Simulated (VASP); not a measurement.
Input of a VASP 6.6.1 run:

Contents of INCAR:

```
SYSTEM = ZrSe2
ALGO = Normal ; DIPOL = 0.5 0.5 0.500
EDIFF = 1E-6 ; ENCUT = 400
GGA = PE ; GGA_COMPAT = .FALSE.
IDIPOL = 3 ; ISIF = 2
ISMEAR = 0 ; LASPH = .TRUE.
LCHARG = .FALSE. ; LDIPOL = .TRUE.
LREAL = .FALSE. ; LWAVE = .FALSE.
NBANDS = 19 ; NELM = 120
NELMDL = -8 ; PREC = Accurate
SIGMA = 0.02
```

KPOINTS

```
k-points
0
G
  12 12 1
  0 0 0
```

POSCAR

```
ZrSe2
1.0
    3.7545793220      0.0000000000      0.0000000000
   -1.8772896610      3.2515610730      0.0000000000
    0.0000000000      0.0000000000     26.3752657520
Se Zr
2 1
Direct
    0.6666666667      0.3333333333      0.4395715496
    0.3333333333      0.6666666667      0.5604284504
    0.0000000000      0.0000000000      0.5000000000
```

Potentials or basis: VASP PAW PBE potentials, release 64 (Se, Zr_sv).

Run with:

```sh
$ cat potpaw_PBE.64/Se/POTCAR potpaw_PBE.64/Zr_sv/POTCAR > POTCAR
$ mpirun -np 1 vasp_std > vasp.out
```

(1) Predict the band gap on the k mesh.

(2) Predict the largest force.

Answers

(1) 0.38 eV (least direct gap 1.10 eV).

(2) 0.104 eV/Å.

Caveat: semilocal functionals underestimate gaps, and a narrow one can read as zero.

The PBE single point behind this (3 atoms in its input) took 3.2 min on one MPI rank of Intel Xeon 8481C. The host was shared with other jobs, which can slow a run.
